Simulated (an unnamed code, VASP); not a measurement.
One calculation of Si3N4, two programs

```
CELL_PARAMETERS angstrom
-3.23735 3.23735 3.23735
3.23735 -3.23735 3.23735
3.23735 3.23735 -3.23735
ATOMIC_POSITIONS crystal
Si 0.25000 0.12500 0.87500
Si 0.87500 0.25000 0.12500
Si 0.75000 0.37500 0.62500
Si 0.62500 0.75000 0.37500
Si 0.12500 0.87500 0.25000
Si 0.37500 0.62500 0.75000
N 0.56312 0.56312 0.56312
N 0.43688 0.50000 0.00000
N 0.50000 0.00000 0.93688
N 0.00000 0.43688 0.50000
N 0.93688 0.50000 0.00000
N 0.06312 0.06312 0.06312
N 0.00000 0.93688 0.50000
N 0.50000 0.00000 0.43688
```

Alike in both runs: functional r2SCAN; k mesh 6 × 6 × 6; occupations gaussian, width 0.02 eV; no spin polarisation.

The unnamed code relaxed the structure, and its values are those at the end. VASP's run is a single point on that final structure, the one shown.

|  | VASP | unnamed code |
| --- | --- | --- |
| version | VASP 6.6.1 | unnamed code |
| potentials or method | VASP PAW PBE potentials, release 64 (Si, N) | scalar-relativistic, plane waves, PAW |
| plane-wave cutoff (eV) | 520 | 500 |
| valence electrons in the cell | 64 | 64 |

```csv
,VASP,unnamed code,unnamed code less VASP
gap on the k mesh at the Fermi level (eV),4.69,4.69,-0.001
least direct gap on the mesh (eV),4.87,4.87,0.000
pressure (GPa),-4.2,-4.0,+0.16
rms of the force components (eV/Å),0.008,0.007,-0.0006
```

VASP's potentials were made for PBE, not for r2SCAN. The unnamed code's warnings: stress scf threshold loose.

Run times:

|  | unnamed code | VASP |
| --- | --- | --- |
| wall time | 26 s | not given |
| run on | 4 threads | 1 core |
| processor | Intel Xeon at 2.5 GHz (Skylake/Cascade Lake) | AMD EPYC 9755 |
| launch command | `dft run input.yaml --threads 4 --pin off --max-ram 10240MiB --backend cpu --events-out ev --progress --plain --runs-dir out` | `mpirun -np 1 vasp_std > vasp.out` |

Each run was timed once on a shared host, so it is rough. The unnamed code's time covers its whole relaxation, of 2 steps. The unnamed code was a development build.
